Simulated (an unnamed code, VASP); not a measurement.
## H: VASP beside the unnamed code

```
CELL_PARAMETERS angstrom
9.00000 0.00000 0.00000
0.00000 9.50000 0.00000
0.00000 0.00000 10.00000
ATOMIC_POSITIONS crystal
H 0.50000 0.50000 0.50000
```

Alike in both runs: task single point; functional PBEsol; dispersion D4; k mesh 1 × 1 × 1; occupations fermi-dirac, width 0.01 eV; collinear spin.

|  | VASP | unnamed code |
| --- | --- | --- |
| version | VASP 6.6.1 | unnamed code |
| potentials or method | VASP PAW PBE potentials, release 64 (H), cutoff 500 eV | plane waves, PAW |
| valence electrons in the cell | 1 | 1 |

The unnamed code gave:

- gap on the k mesh at the Fermi level (eV): 7.09
- net moment per atom (μB): 1.00
- size of the moment on the site where the two differ most (μB): 1.00

**Question.** What did VASP give for the same quantities?

**Answer.** gap on the k mesh at the Fermi level (eV): 7.10; net moment per atom (μB): 1.00; size of the moment on the site where the two differ most (μB): 0.37.

VASP's potentials were made for PBE, not for PBEsol. Site moments also hang on the region over which each program counts them. The unnamed code's warnings: nearly empty spin channel levels not settled, published levels not confirmed, stability check not made.

The k mesh is coarse, so the values compare programs but aren't converged.
